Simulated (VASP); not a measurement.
A run of VASP 6.6.1:

Contents of INCAR:

```
  PREC = Accurate
  ENCUT = 500
  EDIFF = 1E-6
  ISMEAR = -1
  SIGMA = 0.02
  LREAL = False
  LASPH = True
  NELM = 120
  ALGO = Normal
  ISIF = 2
  LWAVE = False
  LCHARG = False
  GGA = PE
  NBANDS = 16
  GGA_COMPAT = False
```

File KPOINTS:

```
regular mesh
0
Gamma
  8 8 8
```

POSCAR

```
BiB
1.0
    0.0708011414      2.7333293769      2.7333293769
    2.7333293769      0.0708011414      2.7333293769
    2.7333293769      2.7333293769      0.0708011414
B Bi
1 1
Direct
    0.0014845670      0.0014845670      0.0014845670
    0.2485154330      0.2485154330      0.2485154330
```

Potentials or basis: VASP PAW PBE potentials, release 64 (B, Bi_d).

Run with:

```bash
$ cat potpaw_PBE.64/B/POTCAR potpaw_PBE.64/Bi_d/POTCAR > POTCAR
$ mpirun -np 1 vasp_std > vasp.out
```

Hardware: 1 thread of Intel Xeon 8481C, on a shared host.

Task: How long does it take, and how much memory?

Result: Run time: 32 s on 1 thread of Intel Xeon 8481C, on a shared host, peak memory 0.18 GiB. Counts: scf iterations 13, k points 65.
